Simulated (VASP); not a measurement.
Input of a VASP 6.6.1 run:

File INCAR:

```
SYSTEM = WC
ALGO     = Normal         ! electronic algorithm
EDIFF    = 1E-6           ! SCF threshold, eV
ENCUT    = 1000           ! plane-wave cutoff, eV
GGA      = CA             ! functional
GGA_COMPAT= .False.      
ISIF     = 2              ! what is computed and relaxed
ISMEAR   = -1             ! smearing method
LASPH    = .True.         ! aspherical terms in the spheres
LCHARG   = .True.         ! write CHGCAR
LELF     = .True.         ! ELF
LREAL    = Auto         
LVHAR    = .True.       
LWAVE    = .False.        ! write WAVECAR
NBANDS   = 86             ! bands
NELM     = 120            ! most SCF steps
NELMDL   = -8           
PREC     = Accurate       ! precision mode
SIGMA    = 0.05           ! smearing width, eV
```

The input KPOINTS:

```
k-points
0
Gamma
  2 2 1
  0 0 0
```

File POSCAR:

```
WC
1.0
    5.6779000000      0.0000000000      0.0000000000
    0.0000000000      5.5768400000      0.0000000000
    0.0000000000      0.0000000000     15.0976710000
W C
8 8
Direct
    0.0000000000      0.0000000000      0.0662354000
    0.2500000000      0.0000000000      0.2310477417
    0.0000000000      0.5000000000      0.0662354000
    0.2500000000      0.5000000000      0.2310477417
    0.5000000000      0.0000000000      0.0662354000
    0.7500000000      0.0000000000      0.2310477417
    0.5000000000      0.5000000000      0.0662354000
    0.7500000000      0.5000000000      0.2310477417
    0.0000000000      0.2500000000      0.1662472255
    0.2500000000      0.2500000000      0.3209600749
    0.0000000000      0.7500000000      0.1662472255
    0.2500000000      0.7500000000      0.3209600749
    0.5000000000      0.2500000000      0.1662472255
    0.7500000000      0.2500000000      0.3209600749
    0.5000000000      0.7500000000      0.1662472255
    0.7500000000      0.7500000000      0.3209600749
```

Potentials or basis: VASP PAW LDA potentials, release 64 (W_sv, C_h).

Launch:

```sh
$ cat potpaw_LDA.64/W_sv/POTCAR potpaw_LDA.64/C_h/POTCAR > POTCAR
$ mpirun -np 1 vasp_std > vasp.out
```

Estimate the band gap on the k mesh.

zero (bands 72 and 73 overlap by 0.21 eV).

Predict the largest force.

0.170 eV/Å.

Forces in eV/Å, atoms in the order of the input:
```
W    0.000  0.000 -0.170
W    0.000  0.000 -0.015
W    0.000  0.000 -0.170
W    0.000  0.000 -0.015
W    0.000  0.000 -0.170
W    0.000  0.000 -0.015
W    0.000  0.000 -0.170
W    0.000  0.000 -0.015
C    0.000  0.000  0.036
C    0.000  0.000  0.149
C    0.000  0.000  0.036
C    0.000  0.000  0.149
C    0.000  0.000  0.036
C    0.000  0.000  0.149
C    0.000  0.000  0.036
C    0.000  0.000  0.149
```

Caveat: the k points lie up to 0.56 Å⁻¹ apart; there is no dipole correction, which matters where the two faces differ; spin-orbit coupling is left out, which moves the levels of the heavy elements.

Time and hardware: the LDA single point behind this (16 atoms in its input) took 13 min on one MPI rank of Intel Xeon 6975P-C (Granite Rapids). The host was shared, so the time is rough.
